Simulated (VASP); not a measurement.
# TiTe2 in VASP: notebook

TiTe2 is run at these levels: r2SCAN; tasks: single point.

All numbers are computed with VASP 6.6.1; they aren't measurements. Logs are shortened: lines on timing, memory, paths and dates and some standing lists are left out, and cuts for length are marked.

## Step 1: The cell of the first run

The cell holds a slab with vacuum, 3 atoms: a = 3.767 Å, b = 3.767 Å, c = 31.574 Å, α = 90.00°, β = 90.00°, γ = 120.00°.

## Step 2: Single point, r2SCAN

Contents of POSCAR:

```
TiTe2
1.0
    3.7673810846      0.0000000000      0.0000000000
   -1.8836905423      3.2626477250      0.0000000000
    0.0000000000      0.0000000000     31.5739865632
Ti Te
1 2
Direct
    0.3333333333      0.6666666667      0.2850447783
    0.6666666667      0.3333333333      0.3408505278
    0.6666666667      0.3333333333      0.2292390288
```

Contents of INCAR.step1:

```
SYSTEM = TiTe2
PREC = Accurate ; ENCUT = 520
ISMEAR = -1 ; SIGMA = 0.02
LREAL = .False. ; LASPH = .True.
NELM = 80 ; LDIPOL = .True.
IDIPOL = 3 ; DIPOL = 0.5 0.5 0.285
NBANDS = 19 ; GGA = PE
ALGO = Normal ; EDIFF = 1E-4
LWAVE = .True. ; LCHARG = .False.
```

Contents of INCAR.step2:

```
SYSTEM = TiTe2
PREC = Accurate ; ENCUT = 520
EDIFF = 1E-7 ; ISMEAR = -1
SIGMA = 0.02 ; LREAL = .False.
LASPH = .True. ; NELM = 80
ALGO = Normal ; ISIF = 2
LWAVE = .False. ; LCHARG = .False.
LDIPOL = .True. ; IDIPOL = 3
DIPOL = 0.5 0.5 0.285 ; METAGGA = R2SCAN
LMIXTAU = .True. ; NBANDS = 19
ISTART = 1
```

Contents of KPOINTS:

```
Automatic mesh
0
Gamma
  12 12 1
  0 0 0
```

Potentials or basis: VASP PAW PBE potentials, release 64 (Ti_sv, Te).

On the command line:

```bash
> cat potpaw_PBE.64/Ti_sv/POTCAR potpaw_PBE.64/Te/POTCAR > POTCAR
> cp INCAR.step1 INCAR
> mpirun -np 1 vasp_std > vasp.out
> cp INCAR.step2 INCAR
> mpirun -np 1 vasp_std > vasp.out
```

OUTCAR:

```text
SYSTEM = TiTe2
   PREC = Accurate
   ENCUT = 520
   EDIFF = 1E-7
   ISMEAR = -1
   LREAL = .False.
   LASPH = .True.
   NELM = 80
   ISIF = 2
   METAGGA = R2SCAN
   ISTART = 1

 ion  position               nearest neighbor table
   1  0.333  0.667  0.285-   3 2.80   2 2.80   3 2.80   2 2.80   3 2.80   2 2.80
   2  0.667  0.333  0.341-   1 2.80   1 2.80   1 2.80   3 3.52
   3  0.667  0.333  0.229-   1 2.80   1 2.80   1 2.80   2 3.52

  LATTYP: Found a hexagonal cell.
 ALAT       =     3.7673810846
 C/A-ratio  =     8.3808847192

  Lattice vectors:

 A1 = (   3.7673810846,   0.0000000000,   0.0000000000)
 A2 = (  -1.8836905423,   3.2626477250,   0.0000000000)
 A3 = (   0.0000000000,   0.0000000000,  31.5739865632)

Analysis of symmetry for initial positions (statically):
=====================================================================
 Subroutine PRICEL returns:
 Original cell was already a primitive cell.

 Routine SETGRP: Setting up the symmetry group for a
 hexagonal supercell.

 Subroutine GETGRP returns: Found 12 space group operations
 (whereof  6 operations were pure point group operations)
 out of a pool of 24 trial point group operations.

The static configuration has the point symmetry C_3v.
 The point group associated with its full space group is D_3h.

Analysis of symmetry for dynamics (positions and initial velocities):
=====================================================================
 Subroutine PRICEL returns:
 Original cell was already a primitive cell.

 Routine SETGRP: Setting up the symmetry group for a
 hexagonal supercell.

 Subroutine GETGRP returns: Found 12 space group operations
 (whereof  6 operations were pure point group operations)
 out of a pool of 24 trial point group operations.

The dynamic configuration has the point symmetry C_3v.
 The point group associated with its full space group is D_3h.

 Subroutine INISYM returns: Found 12 space group operations
 (whereof  6 operations are pure point group operations),
 and found     1 'primitive' translations

----------------------------------------------------------------------------------------

                                     Primitive cell

  volume of cell :     388.0960

  direct lattice vectors                    reciprocal lattice vectors
     3.767381085  0.000000000  0.000000000     0.265436381  0.153249766  0.000000000
    -1.883690542  3.262647725  0.000000000     0.000000000  0.306499532  0.000000000
     0.000000000  0.000000000 31.573986563     0.000000000  0.000000000  0.031671642

  length of vectors
     3.767381085  3.767381085 31.573986563     0.306499532  0.306499532  0.031671642

  position of ions in fractional coordinates (direct lattice)
     0.333333333  0.666666667  0.285044778
     0.666666667  0.333333333  0.340850528
     0.666666667  0.333333333  0.229239029

  ion indices of the primitive-cell ions
   primitive index   ion index
                 1           1
                 2           2
                 3           3

----------------------------------------------------------------------------------------

 KPOINTS: Automatic mesh

Automatic generation of k-mesh.
 Grid dimensions read from file:
 generate k-points for:   12   12    1

 Generating k-lattice:

  Cartesian coordinates                     Fractional coordinates (reciprocal lattice)
     0.022119698  0.012770814  0.000000000     0.083333333 -0.000000000  0.000000000
     0.000000000  0.025541628  0.000000000     0.000000000  0.083333333  0.000000000
     0.000000000  0.000000000  0.031671642     0.000000000  0.000000000  1.000000000

  Length of vectors
     0.025541628  0.025541628  0.031671642

  Shift w.r.t. Gamma in fractional coordinates (k-lattice)
     0.000000000  0.000000000  0.000000000

 Subroutine IBZKPT returns following result:
 ===========================================

 Found     19 irreducible k-points:

 Following reciprocal coordinates:
            Coordinates               Weight
  0.000000  0.000000  0.000000      1.000000
  0.083333 -0.000000  0.000000      6.000000
  0.166667 -0.000000  0.000000      6.000000
  0.250000 -0.000000  0.000000      6.000000
  0.333333  0.000000  0.000000      6.000000
  0.416667 -0.000000  0.000000      6.000000
[... 11 lines left out ...]
  0.333333  0.250000  0.000000     12.000000
  0.333333  0.333333  0.000000      2.000000
   k-points           NKPTS =     19   k-points in BZ     NKDIM =     19   number of bands    NBANDS=     19
   number of dos      NEDOS =    301   number of ions     NIONS =      3
   total plane-waves  NPLWV = 188160
   dimension x,y,z NGX =    28 NGY =   28 NGZ =  240
   dimension x,y,z NGXF=    56 NGYF=   56 NGZF=  480
   ions per type =               1   2
   NGX,Y,Z   is equivalent  to a cutoff of  12.36, 12.36, 12.64 a.u.
   NGXF,Y,Z  is equivalent  to a cutoff of  24.71, 24.71, 25.27 a.u.
 SYSTEM =  TiTe2
   PREC   = accura    normal or accurate (medium, high low for compatibility)
   ISTART =      1    job   : 0-new  1-cont  2-samecut
   ICHARG =      0    charge: 1-file 2-atom 10-const
   ISPIN  =      1    spin polarized calculation?
   LNONCOLLINEAR =      F non collinear calculations
   LSORBIT =      F    spin-orbit coupling
   LASPH  =      T    aspherical Exc in radial PAW
   ENCUT  =  520.0 eV  38.22 Ry    6.18 a.u.   7.00  7.00 58.71*2*pi/ulx,y,z
   NELM   =     80;   NELMIN=  2; NELMDL=  0     # of ELM steps
   EDIFF  = 0.1E-06   stopping-criterion for ELM
   LREAL  =      F    real-space projection
   EDIFFG = 0.1E-05   stopping-criterion for IOM
   NSW    =      0    number of steps for IOM
   IBRION =     -1    ionic relax: 0-MD 1-quasi-New 2-CG
   NFREE  =      0    steps in history (QN), initial steepest desc. (CG)
   ISIF   =      2    stress and relaxation
   ISYM   =      2    0-nonsym 1-usesym 2-fastsym
   POTIM  = 0.5000    time-step for ionic-motion
   TEBEG  =    0.0;   TEEND  =   0.0 temperature during run
   PSTRESS=    0.0 pullay stress
   NELECT =      24.0000    total number of electrons
   NUPDOWN=      -1.0000    fix difference up-down
   EMIN   =  10.00;   EMAX   =-10.00  energy-range for DOS
   EFERMI =   0.00;   METHOD = LEGACY
   ISMEAR =    -1;   SIGMA  =   0.02  broadening in eV -4-tet -1-fermi 0-gaus
   EFERMI_NEDOS =   21; number of points for ismear=-14 and -15
   IALGO  =     38    algorithm
   IMIX   =      4    mixing-type and parameters
     AMIX     =   0.40;   BMIX     =  1.00
     AMIX_MAG =   1.60;   BMIX_MAG =  1.00
  volume/ion in A,a.u.               =     129.37       873.00
  Fermi-wavevector in a.u.,A,eV,Ry     =   0.647389  1.223388  5.702377  0.419113
  Thomas-Fermi vector in A             =   1.715681
   LORBIT       =      0    0 simple, 1 ext, 2 COOP (PROOUT), +10 PAW based schemes
   METAGGA = R2SCAN    functional components
   LHFCALC =     F    Hartree Fock is set to
   AEXX    =    0.0000 exact exchange contribution
   IVDW    =     0    specifies the selected vdW correction
   LEPSILON=     F    determine dielectric tensor
   LRPA    =     F    only Hartree local field effects (RPA)
 non-spin polarized calculation
  energy-cutoff  :      520.00
  volume of cell :      388.10
 maximum number of plane-waves:     10495
 NGX is ok and might be reduce to    28
   NGX = 13   NGY = 13   NGZ =117

 dipolmoment           0.000000      0.000000      0.000001 electrons x Angstroem

 number of electron      24.0000001 magnetization

 dipolmoment           0.000000      0.000000     -0.000000 electrons x Angstroem

 Free energy of the ion-electron system (eV)
  ---------------------------------------------------
  ext. energy  EPLUGINS =         0.00000000
  ---------------------------------------------------
  free energy    TOTEN  =       -65.90072511 eV

  energy without entropy =      -65.90072508  energy(sigma->0) =      -65.90072509

 E-fermi :  -2.9788     XC(G=0):  -2.4208

 val. band max:       -3.2455246479   @ k =   0.0000   0.0000   0.0000
 cond. band min:      -2.6858499627   @ k =   0.4167  -0.0000   0.0000
 fundamental gap:      0.5596746852
 Fermi energy:        -2.9787627775

 k-point     1 :       0.0000    0.0000    0.0000
  band No.  band energies     occupation
      1     -62.5982      2.00000
      2     -37.8515      2.00000
      3     -37.8515      2.00000
      4     -37.6870      2.00000
      5     -15.2404      2.00000
      6     -14.2400      2.00000
[... 11 lines left out ...]
     18       2.1114      0.00000
     19       2.4641      0.00000

 k-point     2 :       0.0833   -0.0000    0.0000
  band No.  band energies     occupation
      1     -62.5980      2.00000
      2     -37.8544      2.00000
      3     -37.8522      2.00000
      4     -37.6863      2.00000
      5     -15.1664      2.00000
      6     -14.1817      2.00000
[... 11 lines left out ...]
     18       2.2714      0.00000
     19       2.5645      0.00000

 k-point     3 :       0.1667   -0.0000    0.0000
  band No.  band energies     occupation
      1     -62.5975      2.00000
      2     -37.8622      2.00000
      3     -37.8540      2.00000
      4     -37.6845      2.00000
      5     -14.9528      2.00000
      6     -14.0137      2.00000
[... 11 lines left out ...]
     18       2.5721      0.00000
     19       2.8564      0.00000

 k-point     4 :       0.2500   -0.0000    0.0000
  band No.  band energies     occupation
      1     -62.5967      2.00000
      2     -37.8729      2.00000
      3     -37.8565      2.00000
      4     -37.6819      2.00000
      5     -14.6286      2.00000
      6     -13.7601      2.00000
[... 11 lines left out ...]
     18       2.9225      0.00000
     19       3.3255      0.00000

 k-point     5 :       0.3333    0.0000    0.0000
  band No.  band energies     occupation
      1     -62.5959      2.00000
      2     -37.8835      2.00000
      3     -37.8590      2.00000
      4     -37.6794      2.00000
      5     -14.2533      2.00000
      6     -13.4695      2.00000
[... 11 lines left out ...]
     18       2.5138      0.00000
     19       3.4647      0.00000

 k-point     6 :       0.4167   -0.0000    0.0000
  band No.  band energies     occupation
      1     -62.5954      2.00000
      2     -37.8913      2.00000
      3     -37.8608      2.00000
      4     -37.6775      2.00000
      5     -13.9311      2.00000
      6     -13.2243      2.00000
[... 11 lines left out ...]
     18       1.7066      0.00000
     19       3.5354      0.00000

 k-point     7 :       0.5000   -0.0000    0.0000
  band No.  band energies     occupation
      1     -62.5951      2.00000
      2     -37.8941      2.00000
      3     -37.8614      2.00000
      4     -37.6768      2.00000
      5     -13.7992      2.00000
      6     -13.1254      2.00000
[... 11 lines left out ...]
     18       1.3932      0.00000
     19       3.3890      0.00000

 k-point     8 :       0.0833    0.0833    0.0000
  band No.  band energies     occupation
      1     -62.5976      2.00000
      2     -37.8596      2.00000
      3     -37.8536      2.00000
      4     -37.6851      2.00000
      5     -15.0224      2.00000
      6     -14.0685      2.00000
[... 146 lines left out ...]
 k-point    15 :       0.3333    0.1667    0.0000
  band No.  band energies     occupation
      1     -62.5951      2.00000
      2     -37.8889      2.00000
      3     -37.8666      2.00000
      4     -37.6768      2.00000
      5     -13.8222      2.00000
      6     -13.1359      2.00000
[... 11 lines left out ...]
     18       2.0148      0.00000
     19       4.0421      0.00000

 k-point    16 :       0.4167    0.1667    0.0000
  band No.  band energies     occupation
      1     -62.5950      2.00000
      2     -37.8908      2.00000
      3     -37.8678      2.00000
      4     -37.6762      2.00000
      5     -13.7065      2.00000
      6     -13.0481      2.00000
[... 11 lines left out ...]
     18       1.6901      0.00000
     19       3.9823      0.00000

 k-point    17 :       0.2500    0.2500    0.0000
  band No.  band energies     occupation
      1     -62.5951      2.00000
      2     -37.8866      2.00000
      3     -37.8690      2.00000
      4     -37.6768      2.00000
      5     -13.8298      2.00000
      6     -13.1393      2.00000
[... 11 lines left out ...]
     18       2.3773      0.00000
     19       3.4864      0.00000

 k-point    18 :       0.3333    0.2500    0.0000
  band No.  band energies     occupation
      1     -62.5949      2.00000
      2     -37.8874      2.00000
      3     -37.8730      2.00000
      4     -37.6759      2.00000
      5     -13.6525      2.00000
      6     -13.0025      2.00000
[... 11 lines left out ...]
     18       1.9611      0.00000
     19       3.1202      0.00000

 k-point    19 :       0.3333    0.3333    0.0000
  band No.  band energies     occupation
      1     -62.5948      2.00000
      2     -37.8852      2.00000
      3     -37.8769      2.00000
      4     -37.6756      2.00000
      5     -13.5888      2.00000
      6     -12.9520      2.00000
[... 11 lines left out ...]
     18       1.9804      0.00000
     19       2.7016      0.00000

------------------------ aborting loop because EDIFF is reached ----------------------------------------

 vacuum level on the upper side and lower side of the slab       (xc-potential included)        -0.001        -0.002

  FORCE on cell =-STRESS in cart. coord.  units (eV):
  Direction    XX          YY          ZZ          XY          YZ          ZX
  --------------------------------------------------------------------------------------
  -------------------------------------------------------------------------------------
  Total        0.0544323      0.0544323      0.0848359      0.0000000      0.0000000     -0.0000000
  in kB        0.2247131      0.2247131      0.3502282      0.0000000      0.0000000     -0.0000000
  external PRESSURE =       0.2665515 kB  Pullay stress =       0.0000000 kB

 VOLUME and BASIS-vectors are now :
 -----------------------------------------------------------------------------
  energy-cutoff  :      520.00
  volume of cell :      388.10
      direct lattice vectors                 reciprocal lattice vectors
     3.767381085  0.000000000  0.000000000     0.265436381  0.153249766  0.000000000
    -1.883690542  3.262647725  0.000000000     0.000000000  0.306499532  0.000000000
     0.000000000  0.000000000 31.573986563     0.000000000  0.000000000  0.031671642

 POSITION                                       TOTAL-FORCE (eV/Angst)
 -----------------------------------------------------------------------------------
     -0.00000      2.17510      9.00000        -0.000000     -0.000000      0.000000
      1.88369      1.08755     10.76201         0.000000      0.000000      0.030324
      1.88369      1.08755      7.23799         0.000000      0.000000     -0.030324
 -----------------------------------------------------------------------------------
    total drift:                                0.000001     -0.000001     -0.000100

  FREE ENERGIE OF THE ION-ELECTRON SYSTEM (eV)
  ---------------------------------------------------
  free  energy   TOTEN  =       -65.9007251058 eV

  energy  without entropy=      -65.9007250753  energy(sigma->0) =      -65.90072509

 vacuum level on the upper side and lower side of the slab         2.461         2.461
```

Wall time 32 min (1 thread of Intel Xeon Platinum 8375C at 2.90GHz (Ice Lake), shared host); peak memory 0.55 GiB.

What came out:

| Property | Result |
| --- | --- |
| Free energy | -65.9007 eV |
| Largest force | 0.030 eV/Å |
| Band gap on the k mesh | 0.56 eV (least direct gap 0.94 eV) |

Forces on the atoms (eV/Å):
```
Ti   0.000  0.000  0.000
Te   0.000  0.000  0.030
Te   0.000  0.000 -0.030
```

Levels at points of the mesh, in eV from the valence-band top:
| k point | band 8 | band 9 | band 10 | band 11 | band 12 | band 13 | band 14 | band 15 | band 16 | band 17 |
| --- | --- | --- | --- | --- | --- | --- | --- | --- | --- | --- |
| (0.00, 0.00, 0.00) | -0.76 | -0.71 | -0.71 | 0.00 | 0.00 | 1.39 | 3.03 | 3.03 | 3.26 | 3.26 |
| (0.50, 0.00, 0.00) | -3.48 | -2.56 | -1.27 | -0.52 | -0.38 | 0.57 | 1.95 | 2.35 | 3.43 | 3.58 |

Caveat: the PAW data sets were made with another functional, which shifts forces and pressure a little; spin-orbit coupling is left out, which moves the levels of the heavy elements.

## Step 3: Single point, r2SCAN

POSCAR is that of step 2.

Contents of INCAR.step1:

```
PREC     = Accurate       # precision mode
ENCUT    = 520            # plane-wave cutoff, eV
ISMEAR   = 0              # smearing method
SIGMA    = 0.01           # smearing width, eV
LREAL    = F              # projectors in reciprocal space
LASPH    = T              # aspherical terms in the spheres
NELM     = 60             # most SCF steps
LDIPOL   = T            
IDIPOL   = 3            
DIPOL    = 0.5 0.5 0.285
NBANDS   = 19             # bands
GGA      = PE             # functional
ALGO     = Normal         # electronic algorithm
EDIFF    = 1E-4           # SCF threshold, eV
LWAVE    = T              # write WAVECAR
LCHARG   = F              # write CHGCAR
```

Contents of INCAR.step2:

```
PREC     = Accurate       # precision mode
ENCUT    = 520            # plane-wave cutoff, eV
EDIFF    = 1E-6           # SCF threshold, eV
ISMEAR   = 0              # smearing method
SIGMA    = 0.01           # smearing width, eV
LREAL    = F              # projectors in reciprocal space
LASPH    = T              # aspherical terms in the spheres
NELM     = 60             # most SCF steps
ALGO     = Normal         # electronic algorithm
ISIF     = 2              # what is computed and relaxed
LWAVE    = F              # write WAVECAR
LCHARG   = F              # write CHGCAR
LDIPOL   = T            
IDIPOL   = 3            
DIPOL    = 0.5 0.5 0.285
METAGGA  = R2SCAN         # meta-GGA
LMIXTAU  = T            
NBANDS   = 19             # bands
ISTART   = 1
```

Contents of KPOINTS:

```
regular mesh
0
Gamma
  12 12 1
```

Potentials or basis: VASP PAW PBE potentials, release 64 (Ti_sv, Te).

On the command line:

```bash
> cat potpaw_PBE.64/Ti_sv/POTCAR potpaw_PBE.64/Te/POTCAR > POTCAR
> cp INCAR.step1 INCAR
> mpirun -np 1 vasp_std > vasp.out
> cp INCAR.step2 INCAR
> mpirun -np 1 vasp_std > vasp.out
```

Wall time 34 min (1 thread of Intel Xeon Platinum 8375C at 2.90GHz (Ice Lake), shared host); peak memory 0.55 GiB.

The run converged. Its results:

* Free energy: -65.9007 eV
* Largest force: 0.030 eV/Å
* Band gap on the k mesh: 0.56 eV (least direct gap 0.94 eV)

Forces in eV/Å, atoms in the order of the input:
```
Ti   0.000  0.000  0.000
Te   0.000  0.000  0.030
Te   0.000  0.000 -0.030
```

Levels at points of the mesh, in eV from the valence-band top:
| k point | band 8 | band 9 | band 10 | band 11 | band 12 | band 13 | band 14 | band 15 | band 16 | band 17 |
| --- | --- | --- | --- | --- | --- | --- | --- | --- | --- | --- |
| (0.00, 0.00, 0.00) | -0.76 | -0.71 | -0.71 | 0.00 | 0.00 | 1.39 | 3.03 | 3.03 | 3.26 | 3.26 |
| (0.50, 0.00, 0.00) | -3.48 | -2.56 | -1.27 | -0.52 | -0.38 | 0.57 | 1.95 | 2.35 | 3.43 | 3.58 |

Caveat: the PAW data sets were made with another functional, which shifts forces and pressure a little; spin-orbit coupling is left out, which moves the levels of the heavy elements.
